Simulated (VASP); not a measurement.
YN: single point with PBE+D3(BJ)

YN:

```
Y N
1.0
     3.35472    0.00000    0.00000
    -1.67736    2.90527    0.00000
     0.00000    0.00000    3.05286
Y N
1 1
Direct
  0.00000 0.00000 0.00000
  0.66667 0.33333 0.50000
```

- Program: VASP 6.6.1
- Task: single point
- Functional: PBE
- Dispersion: D3(BJ)
- Potentials or basis: VASP PAW PBE potentials, release 64 (Y_sv, N)
- Cutoff: 600 eV
- k mesh: 12 × 12 × 10
- Occupations: gaussian, width 0.05 eV
- Spin: no spin polarisation

```yaml
Pressure: -3.7 GPa
Band_gap_on_the_k_mesh: 0.09 eV
Dispersion_energy_per_atom: -0.318 eV
```

Stress tensor (GPa, compression positive):
```
-3.74  0.00  0.00
 0.00 -3.74  0.00
 0.00  0.00 -3.65
```

Levels at points of the mesh, in eV from the valence-band top:
```csv
k point,band 4,band 5,band 6,band 7,band 8,band 9,band 10,band 11,band 12,band 13
"(0.00, 0.00, 0.00)",-21.17,-13.27,-1.64,-1.64,-0.02,0.10,3.03,5.77,5.77,6.89
"(0.50, 0.00, 0.00)",-21.04,-12.00,-3.82,-1.16,-0.65,0.35,5.33,6.21,7.00,7.21
"(0.00, 0.00, 0.50)",-21.27,-11.50,-4.46,-1.06,-1.06,3.17,3.17,4.96,5.12,5.12
"(0.50, 0.00, 0.50)",-21.45,-12.31,-3.20,-2.50,-2.33,2.64,5.42,7.20,8.01,8.49
```

Wall time 30 s on 1 thread of Intel(R) Xeon(R) Platinum 8488C (Sapphire Rapids), on a shared host, peak memory 0.22 GiB.

Caveat: three body term missing; the cell stands under tension; semilocal functionals underestimate gaps, and a narrow one can read as zero. A k mesh can miss the band edges.
